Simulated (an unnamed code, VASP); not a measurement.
**Two plane-wave programs on Be3ZnSe4**

```
Be Zn Se
1.0
     5.20522    0.00000    0.00000
     0.00000    5.20522    0.00000
     0.00000    0.00000    5.20522
Be Zn Se
3 1 4
Direct
  0.00000 0.50000 0.50000
  0.50000 0.00000 0.50000
  0.50000 0.50000 0.00000
  0.50000 0.50000 0.50000
  0.00000 0.00000 0.00000
  0.50000 0.00000 0.00000
  0.00000 0.50000 0.00000
  0.00000 0.00000 0.50000
```

Alike in both runs: functional PBE; k mesh 2 × 2 × 2; occupations gaussian, width 0.15 eV; no spin polarisation.

The unnamed code relaxed the structure, and its values are those at the end. VASP's run is a single point on that final structure, the one shown.

|  | VASP | unnamed code |
| --- | --- | --- |
| version | VASP 6.6.1 | unnamed code |
| potentials or method | VASP PAW PBE potentials, release 64 (Be, Zn, Se) | scalar-relativistic, plane waves, PAW |
| plane-wave cutoff (eV) | 600 | 420 |
| valence electrons in the cell | 42 | 82 |

|  | VASP | unnamed code | unnamed code less VASP |
| --- | --- | --- | --- |
| gap on the k mesh at the Fermi level (eV) | none | none | - |
| pressure (GPa) | -0.2 | -0.3 | -0.09 |

A gap of «none» marks a metal or a gap that the smearing closes. VASP's potentials hold 42 valence electrons a cell and the unnamed code's 82, so a difference there can come from the potentials and not from the codes.

The k mesh is coarse, so the values compare programs but aren't converged.

How long it took:

|  | unnamed code | VASP |
| --- | --- | --- |
| wall time | 6.7 s | not given |
| run on | 1 thread | 1 core |
| processor | Intel Xeon 6975P-C (Granite Rapids) | Intel Xeon 8259CL |
| launch command | `dft run input.yaml --threads 1 --pin off --max-ram 2560MiB --backend cpu --events-out ev --progress --plain --runs-dir out` | `mpirun -np 1 vasp_std > vasp.out` |

Each time is that of a single run on a host shared with other jobs, which can slow it. The unnamed code's time covers its whole relaxation, of 5 steps. The unnamed code was a development build. These times show the scale of the cost.
